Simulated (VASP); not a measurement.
# Si17PO36 (a cell with a defect) in VASP: single point with PBE

Aim: the single point of Si17PO36 (a cell with a defect) with PBE.

Everything below comes from runs of VASP 6.6.1. Logs are shortened: lines on timing, memory, paths and dates and some standing lists are left out, and cuts for length are marked.

## 1. The cell of the first run

The cell holds a defect, 54 atoms: a = 8.514 Å, b = 8.514 Å, c = 10.818 Å, α = 90.00°, β = 90.00°, γ = 120.00°.

## 2. Single point, PBE

File INCAR:

```
SYSTEM = Si17PO36
  ALGO = Normal
  EDIFF = 1E-6
  ENCUT = 520
  GGA = PE
  ISIF = 2
  ISMEAR = -1
  LASPH = .TRUE.
  LCHARG = .FALSE.
  LREAL = Auto
  LUSENCCL = .FALSE.
  LWAVE = .FALSE.
  NBANDS = 178
  NELECT = 288.0
  NELM = 60
  PREC = Accurate
  SIGMA = 0.01
```

File KPOINTS:

```
k-points
0
G
  3 3 2
  0 0 0
```

File POSCAR:

```
Si17PO36
1.0
    7.3737000000      4.2572076799      0.0000000000
   -7.3737000000      4.2572076799      0.0000000000
    0.0000000000      0.0000000000     10.8182000000
P Si O
1 17 36
Direct
    0.1751535122      0.8248464878      0.1666666667
    0.1787394729      0.8212605271      0.6666666667
    0.5110848261      0.4889151739      0.1666666667
    0.5131902414      0.4868097586      0.6666666667
    0.8454856426      0.1545143574      0.1666666667
    0.8432314886      0.1567685114      0.6666666667
    0.1784465730      0.3556397772      0.3353945210
    0.1793674421      0.3560552597      0.8337927700
    0.5082108271      0.0211656186      0.3350744622
    0.5110644893      0.0203839495      0.8325045554
    0.8409770115      0.6871441404      0.3334164638
    0.8459953713      0.6910371523      0.8312502768
    0.3128558596      0.1590229885     -0.0000831305
    0.3089628477      0.1540046287      0.5020830565
    0.6443602228      0.8215534270     -0.0020611877
    0.6439447403      0.8206325579      0.4995405634
    0.9788343814      0.4917891729     -0.0017411289
    0.9796160505      0.4889355107      0.5008287779
    0.1823668445      0.2292375563      0.4463598110
    0.1787235150      0.2239684279      0.9445378511
    0.5101109741      0.8853929419      0.4383644406
    0.5134085739      0.8932124707      0.9441674366
    0.8553336523      0.5661173102      0.4420805765
    0.8527739661      0.5668527645      0.9444542572
    0.4383880923      0.2859231489      0.1115191870
    0.4403752671      0.2848023555      0.6109608354
    0.7755643405      0.9563584563      0.1063587875
    0.7688839167      0.9555300572      0.6090735687
    0.1094286999      0.6353563720      0.1112914185
    0.1052344644      0.6187581301      0.6121850299
    0.3789936066      0.4837002697      0.2767744938
    0.3813153012      0.4814970133      0.7778713655
    0.7028437168      0.1438349149      0.2713432151
    0.7126615195      0.1529645044      0.7782201402
    0.0471138853      0.8188320076      0.2701053669
    0.0491085173      0.8198111525      0.7779875063
    0.1811679924      0.9528861147      0.0632279665
    0.1801888475      0.9508914827      0.5553458270
    0.5162997303      0.6210063934      0.0565588395
    0.5185029867      0.6186846988      0.5554619678
    0.8561650851      0.2971562832      0.0619901182
    0.8470354956      0.2873384805      0.5551131931
    0.4331472355      0.1472260339      0.3888790761
    0.4338826898      0.1446663477      0.8912527568
    0.7760315721      0.8212764850      0.3887954823
    0.7707624437      0.8176331555      0.8869735223
    0.1067875293      0.4865914261      0.3891658968
    0.1146070581      0.4898890259      0.8949688927
    0.3646436280      0.8905713001      0.2220419149
    0.3812418699      0.8947655356      0.7211483035
    0.7140768511      0.5616119077      0.2218141464
    0.7151976445      0.5596247329      0.7223724979
    0.0436415437      0.2244356595      0.2269745458
    0.0444699428      0.2311160833      0.7242597646
```

Potentials or basis: VASP PAW PBE potentials, release 64 (P, Si, O).

On the command line:

```sh
> cat potpaw_PBE.64/P/POTCAR potpaw_PBE.64/Si/POTCAR potpaw_PBE.64/O/POTCAR > POTCAR
> mpirun -np 1 vasp_std > vasp.out
```

OUTCAR:

```text
SYSTEM = Si17PO36
   EDIFF = 1E-6
   ENCUT = 520
   GGA = PE
   ISIF = 2
   ISMEAR = -1
   LASPH = .TRUE.
   LREAL = Auto
   NELECT = 288.0
   NELM = 60
   PREC = Accurate

 ion  position               nearest neighbor table
   1  0.175  0.825  0.167-  49 1.54  29 1.54  35 1.55  37 1.55
   2  0.179  0.821  0.667-  50 1.62  30 1.62  36 1.63  38 1.63  12 3.05  14 3.05  10 3.05  18 3.05

   3  0.511  0.489  0.167-  31 1.62  39 1.62  51 1.63  25 1.63  11 3.04  13 3.04   7 3.07  15 3.07

   4  0.513  0.487  0.667-  52 1.62  26 1.62  32 1.63  40 1.63  12 3.05  14 3.05   8 3.07  16 3.07

   5  0.845  0.155  0.167-  53 1.62  27 1.62  33 1.63  41 1.63   7 3.07  15 3.07   9 3.10  17 3.10

   6  0.843  0.157  0.667-  54 1.62  28 1.62  34 1.63  42 1.63  10 3.05  18 3.05   8 3.08  16 3.08

   7  0.178  0.356  0.335-  47 1.62  19 1.62  31 1.63  53 1.63  18 3.05  14 3.06   3 3.07   5 3.07

   8  0.179  0.356  0.834-  32 1.62  54 1.62  48 1.63  20 1.64  13 3.04  17 3.06   4 3.07   6 3.08

   9  0.508  0.021  0.335-  33 1.61  43 1.61  21 1.61  49 1.69  14 3.06  16 3.06   5 3.10
  10  0.511  0.020  0.833-  34 1.62  50 1.62  44 1.63  22 1.63  15 3.05   6 3.05   2 3.05  13 3.08

  11  0.841  0.687  0.333-  23 1.61  45 1.61  51 1.62  35 1.68  16 3.04   3 3.04  18 3.08
  12  0.846  0.691  0.831-  46 1.62  36 1.62  52 1.62  24 1.64   2 3.05   4 3.05  17 3.06  15 3.06
[... 45 lines left out ...]
  53  0.044  0.224  0.227-   5 1.62   7 1.63
  54  0.044  0.231  0.724-   8 1.62   6 1.62

  LATTYP: Found a hexagonal cell.
 ALAT       =     8.5144153598
 C/A-ratio  =     1.2705746129

  Lattice vectors:

 A1 = (   7.3737000000,   4.2572076799,   0.0000000000)
 A2 = (  -7.3737000000,   4.2572076799,   0.0000000000)
 A3 = (   0.0000000000,   0.0000000000,  10.8182000000)

Analysis of symmetry for initial positions (statically):
=====================================================================
 Subroutine PRICEL returns:
 Original cell was already a primitive cell.

 Routine SETGRP: Setting up the symmetry group for a
 hexagonal supercell.

 Subroutine GETGRP returns: Found  2 space group operations
 (whereof  1 operations were pure point group operations)
 out of a pool of 24 trial point group operations.

The static configuration has the point symmetry C_1 .
 The point group associated with its full space group is C_2 .

Analysis of symmetry for dynamics (positions and initial velocities):
=====================================================================
 Subroutine PRICEL returns:
 Original cell was already a primitive cell.

 Routine SETGRP: Setting up the symmetry group for a
 hexagonal supercell.

 Subroutine GETGRP returns: Found  2 space group operations
 (whereof  1 operations were pure point group operations)
 out of a pool of 24 trial point group operations.

The dynamic configuration has the point symmetry C_1 .
 The point group associated with its full space group is C_2 .

 Subroutine INISYM returns: Found  2 space group operations
 (whereof  1 operations are pure point group operations),
 and found     1 'primitive' translations

----------------------------------------------------------------------------------------

                                     Primitive cell

  volume of cell :     679.1963

  direct lattice vectors                    reciprocal lattice vectors
     7.373700000  4.257207680  0.000000000     0.067808563  0.117447876 -0.000000000
    -7.373700000  4.257207680  0.000000000    -0.067808563  0.117447876  0.000000000
     0.000000000  0.000000000 10.818200000     0.000000000 -0.000000000  0.092436819

  length of vectors
     8.514415360  8.514415360 10.818200000     0.135617126  0.135617126  0.092436819

  position of ions in fractional coordinates (direct lattice)
     0.175153512  0.824846488  0.166666667
     0.178739473  0.821260527  0.666666667
     0.511084826  0.488915174  0.166666667
     0.513190241  0.486809759  0.666666667
     0.845485643  0.154514357  0.166666667
     0.843231489  0.156768511  0.666666667
[... 46 lines left out ...]
     0.043641544  0.224435660  0.226974546
     0.044469943  0.231116083  0.724259765

  ion indices of the primitive-cell ions
   primitive index   ion index
                 1           1
                 2           2
                 3           3
                 4           4
                 5           5
                 6           6
[... 46 lines left out ...]
                53          53
                54          54

----------------------------------------------------------------------------------------

 KPOINTS: k-points

Automatic generation of k-mesh.
 Grid dimensions read from file:
 generate k-points for:    3    3    2

 Generating k-lattice:

  Cartesian coordinates                     Fractional coordinates (reciprocal lattice)
     0.022602854  0.039149292 -0.000000000     0.333333333  0.000000000  0.000000000
    -0.022602854  0.039149292  0.000000000     0.000000000  0.333333333  0.000000000
     0.000000000 -0.000000000  0.046218410     0.000000000  0.000000000  0.500000000

  Length of vectors
     0.045205709  0.045205709  0.046218410

  Shift w.r.t. Gamma in fractional coordinates (k-lattice)
     0.000000000  0.000000000  0.000000000

 Subroutine IBZKPT returns following result:
 ===========================================

 Found      8 irreducible k-points:

 Following reciprocal coordinates:
            Coordinates               Weight
  0.000000  0.000000  0.000000      1.000000
  0.333333  0.000000  0.000000      4.000000
 -0.333333  0.333333  0.000000      2.000000
  0.333333  0.333333  0.000000      2.000000
  0.000000  0.000000  0.500000      1.000000
  0.333333  0.000000  0.500000      4.000000
 -0.333333  0.333333  0.500000      2.000000
  0.333333  0.333333  0.500000      2.000000
   k-points           NKPTS =      8   k-points in BZ     NKDIM =      8   number of bands    NBANDS=    178
   number of dos      NEDOS =    301   number of ions     NIONS =     54
   total plane-waves  NPLWV = 327680
   dimension x,y,z NGX =    64 NGY =   64 NGZ =   80
   dimension x,y,z NGXF=   128 NGYF=  128 NGZF=  160
   ions per type =               1  17  36
   NGX,Y,Z   is equivalent  to a cutoff of  12.50, 12.50, 12.29 a.u.
   NGXF,Y,Z  is equivalent  to a cutoff of  24.99, 24.99, 24.59 a.u.
 SYSTEM =  Si17PO36
   PREC   = accura    normal or accurate (medium, high low for compatibility)
   ISTART =      0    job   : 0-new  1-cont  2-samecut
   ICHARG =      2    charge: 1-file 2-atom 10-const
   ISPIN  =      1    spin polarized calculation?
   LNONCOLLINEAR =      F non collinear calculations
   LSORBIT =      F    spin-orbit coupling
   LASPH  =      T    aspherical Exc in radial PAW
   ENCUT  =  520.0 eV  38.22 Ry    6.18 a.u.  15.83 15.83 20.11*2*pi/ulx,y,z
   NELM   =     60;   NELMIN=  2; NELMDL= -5     # of ELM steps
   EDIFF  = 0.1E-05   stopping-criterion for ELM
   LREAL  =      T    real-space projection
   EDIFFG = 0.1E-04   stopping-criterion for IOM
   NSW    =      0    number of steps for IOM
   IBRION =     -1    ionic relax: 0-MD 1-quasi-New 2-CG
   NFREE  =      0    steps in history (QN), initial steepest desc. (CG)
   ISIF   =      2    stress and relaxation
   ISYM   =      2    0-nonsym 1-usesym 2-fastsym
   POTIM  = 0.5000    time-step for ionic-motion
   TEBEG  =    0.0;   TEEND  =   0.0 temperature during run
   PSTRESS=    0.0 pullay stress
   NELECT =     288.0000    total number of electrons
   NUPDOWN=      -1.0000    fix difference up-down
   EMIN   =  10.00;   EMAX   =-10.00  energy-range for DOS
   EFERMI =   0.00;   METHOD = LEGACY
   ISMEAR =    -1;   SIGMA  =   0.01  broadening in eV -4-tet -1-fermi 0-gaus
   EFERMI_NEDOS =   21; number of points for ismear=-14 and -15
   IALGO  =     38    algorithm
   IMIX   =      4    mixing-type and parameters
     AMIX     =   0.40;   BMIX     =  1.00
     AMIX_MAG =   1.60;   BMIX_MAG =  1.00
  volume/ion in A,a.u.               =      12.58        84.88
  Fermi-wavevector in a.u.,A,eV,Ry     =   1.229912  2.324196 20.581295  1.512683
  Thomas-Fermi vector in A             =   2.364781
   LORBIT       =      0    0 simple, 1 ext, 2 COOP (PROOUT), +10 PAW based schemes
   GGA     = PE    functional components
   LHFCALC =     F    Hartree Fock is set to
   AEXX    =    0.0000 exact exchange contribution
   IVDW    =     0    specifies the selected vdW correction
   LEPSILON=     F    determine dielectric tensor
   LRPA    =     F    only Hartree local field effects (RPA)
 non-spin polarized calculation
  energy-cutoff  :      520.00
  volume of cell :      679.20
 maximum number of plane-waves:     18360
   NGX = 31   NGY = 31   NGZ = 41

 number of electron     288.0000002 magnetization

 Free energy of the ion-electron system (eV)
  ---------------------------------------------------
  ext. energy  EPLUGINS =         0.00000000
  ---------------------------------------------------
  free energy    TOTEN  =      -427.98927898 eV

  energy without entropy =     -427.98927898  energy(sigma->0) =     -427.98927898

 E-fermi :   1.4494     XC(G=0):  -9.2216

 val. band max:        1.1901438523   @ k =   0.0000   0.0000   0.0000
 cond. band min:       6.8636075244   @ k =   0.0000   0.0000   0.0000
 fundamental gap:      5.6734636721
 Fermi energy:         1.4494364710

 k-point     1 :       0.0000    0.0000    0.0000
  band No.  band energies     occupation
      1     -20.2333      2.00000
      2     -18.2264      2.00000
      3     -18.1609      2.00000
      4     -18.1603      2.00000
      5     -18.0363      2.00000
      6     -17.6095      2.00000
[... 1261 lines left out ...]
    155      10.0597      0.00000
    156      10.1964      0.00000
 [bands above 156 left out]

------------------------ aborting loop because EDIFF is reached ----------------------------------------

  FORCE on cell =-STRESS in cart. coord.  units (eV):
  Direction    XX          YY          ZZ          XY          YZ          ZX
  --------------------------------------------------------------------------------------
  -------------------------------------------------------------------------------------
  Total        0.4662779     -1.8505949      0.0957725      0.0000000      0.2447526      0.0000000
  in kB        1.0999174     -4.3654260      0.2259207      0.0000000      0.5773545      0.0000000
  external PRESSURE =      -1.0131960 kB  Pullay stress =       0.0000000 kB

 VOLUME and BASIS-vectors are now :
 -----------------------------------------------------------------------------
  energy-cutoff  :      520.00
  volume of cell :      679.20
      direct lattice vectors                 reciprocal lattice vectors
     7.373700000  4.257207680  0.000000000     0.067808563  0.117447876 -0.000000000
    -7.373700000  4.257207680  0.000000000    -0.067808563  0.117447876  0.000000000
     0.000000000  0.000000000 10.818200000     0.000000000 -0.000000000  0.092436819

 POSITION                                       TOTAL-FORCE (eV/Angst)
 -----------------------------------------------------------------------------------
     -4.79064      4.25721      1.80303         0.032284      0.000000      0.000000
     -4.73776      4.25721      7.21213         0.014453      0.000000      0.000000
      0.16347      4.25721      1.80303         0.023289      0.000000      0.000000
      0.19452      4.25721      7.21213         0.006369      0.000000      0.000000
      5.09501      4.25721      1.80303        -0.013131      0.000000      0.000000
      5.06177      4.25721      7.21213         0.018668      0.000000      0.000000
[... 46 lines left out ...]
     -1.33312      1.14126      2.45546         0.006539      0.012980      0.006751
     -1.37627      1.17323      7.83519        -0.005937      0.007245      0.000956
 -----------------------------------------------------------------------------------
    total drift:                                0.011764     -0.000040     -0.000153

  FREE ENERGIE OF THE ION-ELECTRON SYSTEM (eV)
  ---------------------------------------------------
  free  energy   TOTEN  =      -427.9892789768 eV

  energy  without entropy=     -427.9892789768  energy(sigma->0) =     -427.98927898
```

Run time: 3.1 min. Hardware: 1 × NVIDIA H100 80GB with 1 thread of AMD EPYC 7R13 (Zen 3), shared host; peak memory 1.9 GiB.

Results:

* Free energy: -427.9893 eV
* Largest force: 0.131 eV/Å

Forces on the atoms (eV/Å):
```
P    0.032  0.000  0.000
Si   0.014  0.000  0.000
Si   0.023  0.000  0.000
Si   0.006  0.000  0.000
Si  -0.013  0.000  0.000
Si   0.019  0.000  0.000
Si  -0.004  0.011 -0.004
Si  -0.011  0.006  0.011
Si  -0.005 -0.003 -0.039
Si  -0.016  0.013 -0.001
Si   0.000  0.037 -0.014
Si  -0.006  0.005  0.011
Si   0.000 -0.037  0.014
Si  -0.006 -0.005 -0.011
Si  -0.004 -0.011  0.004
Si  -0.011 -0.006 -0.011
Si  -0.005  0.003  0.039
Si  -0.016 -0.013  0.001
O   -0.005  0.007 -0.003
O   -0.018  0.000 -0.010
O    0.011  0.004  0.012
O   -0.004  0.005 -0.008
O    0.018  0.007  0.008
O   -0.020  0.010 -0.013
O    0.000 -0.008  0.006
O    0.001 -0.012 -0.002
O    0.007 -0.013 -0.007
O   -0.006 -0.007 -0.001
O   -0.090  0.090  0.035
O   -0.003 -0.004 -0.003
O    0.003 -0.006  0.004
O    0.011  0.008 -0.008
O    0.021  0.005 -0.013
O    0.010  0.007 -0.002
O    0.056  0.005 -0.076
O    0.009  0.004 -0.002
O    0.056 -0.005  0.076
O    0.009 -0.004  0.002
O    0.003  0.006 -0.004
O    0.011 -0.008  0.008
O    0.021 -0.005  0.013
O    0.010 -0.007  0.002
O   -0.020 -0.010  0.013
O    0.018 -0.007 -0.008
O   -0.018  0.000  0.010
O   -0.005 -0.007  0.003
O   -0.004 -0.005  0.008
O    0.011 -0.004 -0.012
O   -0.090 -0.090 -0.035
O   -0.003  0.004  0.003
O    0.000  0.008 -0.006
O    0.001  0.012  0.002
O    0.007  0.013  0.007
O   -0.006  0.007  0.001
```

Caveat: the cell carries a net charge on a neutralising background, which shifts energy and pressure; the cell is charged against a uniform background, so pressure and absolute levels hang on convention.
